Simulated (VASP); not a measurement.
Runs of VASP 6.6.1 on Y. The structure is that of space group Fd-3m (No. 227), or close to it. The cells are those of the table. This isn't the form of Y at room conditions, which is hcp.

```tsv
cell	gap on the mesh (eV)	pressure (GPa)
a = 5.261 Å, angles 60.0°, 2 atoms	none	-0.1
a = 5.123 Å, angles 60.0°, 2 atoms	none	0.2
a = 5.050 Å, angles 60.0°, 2 atoms	none	(b)
a = 5.393 Å, angles 60.0°, 2 atoms	none	-0.4
a = 4.976 Å, angles 60.0°, 2 atoms	none	(a)
```

Alike in all rows: task single point; level revPBE; potentials or basis VASP PAW PBE potentials, release 64 (Y_sv); no spin polarisation; k mesh 9 × 9 × 9; cutoff (eV) 500; smearing fermi-dirac 0.1 eV.

Task: Fill in the values left out.

Result: (a) 0.9; (b) 0.5.

Caveats: the PAW data sets were made with another functional, which shifts forces and pressure a little.

A k mesh can miss the band edges, and the runs leave out spin-orbit coupling on Y.

A gap of «none» marks levels without a gap at the run's occupations.

Time and hardware: 5 timed runs behind this (revPBE single point; inputs of 2 atoms) took 33 s to 2.5 min of wall time each (median 58 s), on one MPI rank of Intel Xeon (Emerald Rapids) or Intel Xeon 8481C. Launch command: `mpirun -np 1 vasp_std > vasp.out`. The hosts were shared, so the times are rough.
